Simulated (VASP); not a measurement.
ClH, 2 atoms in the cell. The cell holds a molecule in a box, 2 atoms: a = 11.730 Å, b = 12.230 Å, c = 12.730 Å, α = 90.00°, β = 90.00°, γ = 90.00°. 

| Quantity | Value |
| --- | --- |
| Program | VASP 6.6.1 |
| Task | single point |
| Functional | PBEsol |
| Potentials or basis | VASP PAW PBE potentials, release 64 (Cl, H) |
| Cutoff | 400 eV |
| k mesh | 1 × 1 × 1 |
| Occupations | gaussian, width 0.005 eV |
| Spin | no spin polarisation |
| Dipole correction | no |
| Further INCAR settings | ALGO = Normal; EDIFF = 1e-06; NBANDS = 11; NELMDL = -8 |

Potentials or basis: VASP PAW PBE potentials, release 64 (Cl, H).

Launch:

```console
$ cat potpaw_PBE.64/Cl/POTCAR potpaw_PBE.64/H/POTCAR > POTCAR
$ mpirun -np 1 vasp_gam > vasp.out
```

Hardware: 1 thread of Intel Xeon 8481C, with other jobs on the host.

Task: Estimate the wall time of this run.

Result: Run time: 71 s on 1 thread of Intel Xeon 8481C (shared host), peak memory 0.87 GiB. Counts: scf iterations 25, k points 1.
